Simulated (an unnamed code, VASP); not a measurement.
# Two plane-wave programs on Ru

```xyz
2
Lattice="2.7058 -0.0135 -0.0135 -1.3646 2.3501 -0.0050 -0.0214 -0.0214 4.2819" Properties=species:S:1:pos:R:3 pbc="T T T"
Ru   -0.0132    1.5568    1.0627
Ru    1.3329    0.7583    3.2008
```

Alike in both runs: task single point; functional PBE; k mesh 15 × 15 × 8; occupations fermi-dirac, width 0.1 eV; no spin polarisation.

|  | VASP | unnamed code |
| --- | --- | --- |
| version | VASP 6.6.1 | unnamed code |
| potentials or method | VASP PAW PBE potentials, release 64 (Ru_pv), cutoff 500 eV | plane waves, PAW |
| valence electrons in the cell | 28 | 32 |

```csv
,VASP,unnamed code,unnamed code less VASP
pressure (GPa),4.7,4.7,+0.04
"traceless stress, the component that is largest in VASP (GPa)",2.10,2.10,0.000
```

VASP's potentials hold 28 valence electrons a cell and the unnamed code's 32, so a difference there can come from the potentials and not from the codes.

Cost of the runs:

- unnamed code: 34 s of wall time on 1 thread of an Intel Xeon Platinum 8259CL (Skylake/Cascade Lake).

Each time is that of a single run on a host shared with other jobs, which can slow it. A time includes anything else that the run computed. The unnamed code was a development build.
